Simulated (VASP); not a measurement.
Set up this calculation in VASP 6.6.1, as the native input.

```
Task                   : single point
Functional             : r2SCAN
Potentials or basis    : VASP PAW PBE potentials, release 64 (La, N, Al)
Cutoff                 : 520 eV
k mesh                 : 8 × 8 × 8
Occupations            : fermi-dirac, width 0.02 eV
Spin                   : no spin polarisation
Dipole correction      : no
Further INCAR settings : ALGO = Normal; EDIFF = 1e-06; NBANDS = 25
```

Crystal: LaAl2N3.

```
La N Al
1.0
    -1.72576    1.72576    6.43228
     1.72576   -1.72576    6.43228
     1.72576    1.72576   -6.43228
La N Al
1 3 2
Direct
  0.00000 0.00000 0.00000
  0.81625 0.81625 0.00000
  0.18375 0.18375 0.00000
  0.50000 0.50000 0.00000
  0.32760 0.32760 0.00000
  0.67240 0.67240 0.00000
```

The input as run:

POSCAR

```
LaAl2N3
1.0
   -1.7257643603      1.7257643603      6.4322783271
    1.7257643603     -1.7257643603      6.4322783271
    1.7257643603      1.7257643603     -6.4322783271
La N Al
1 3 2
Direct
    0.0000000000      0.0000000000      0.0000000000
    0.8162460486      0.8162460486      0.0000000000
    0.1837539514      0.1837539514      0.0000000000
    0.5000000000      0.5000000000      0.0000000000
    0.3275977171      0.3275977171      0.0000000000
    0.6724022829      0.6724022829      0.0000000000
```

INCAR.step1

```
SYSTEM = LaAl2N3
PREC = Accurate
ENCUT = 520
ISMEAR = -1
SIGMA = 0.02
LREAL = .False.
LASPH = .True.
NELM = 80
NBANDS = 25
GGA = PE
ALGO = Normal
EDIFF = 1E-4
LWAVE = .True.
LCHARG = .False.
```

INCAR.step2

```
SYSTEM = LaAl2N3
PREC = Accurate
ENCUT = 520
EDIFF = 1E-6
ISMEAR = -1
SIGMA = 0.02
LREAL = .False.
LASPH = .True.
NELM = 80
ALGO = Normal
ISIF = 2
LWAVE = .False.
LCHARG = .False.
METAGGA = R2SCAN
LMIXTAU = .True.
NBANDS = 25
ISTART = 1
```

KPOINTS

```
regular mesh
0
Gamma
  8 8 8
  0 0 0
```

Potentials or basis: VASP PAW PBE potentials, release 64 (La, N, Al).

Run with:

```bash
$ cat potpaw_PBE.64/La/POTCAR potpaw_PBE.64/N/POTCAR potpaw_PBE.64/Al/POTCAR > POTCAR
$ cp INCAR.step1 INCAR
$ mpirun -np 1 vasp_std > vasp.out
$ cp INCAR.step2 INCAR
$ mpirun -np 1 vasp_std > vasp.out
```

It gave:

```json
{
  "Pressure": "-0.5 GPa",
  "Largest force": "0.058 eV/Å",
  "Band gap on the k mesh": "0.59 eV (least direct gap 1.44 eV)"
}
```

Caveat: semilocal functionals underestimate gaps, and a narrow one can read as zero; the PAW data sets were made with another functional, which shifts forces and pressure a little; spin-orbit coupling is left out, which moves the levels of the heavy elements.

It took 22 min on 1 thread of AMD EPYC 9R45 96-Core Processor (Zen 5), with other jobs on the host, peak memory 0.5 GiB.
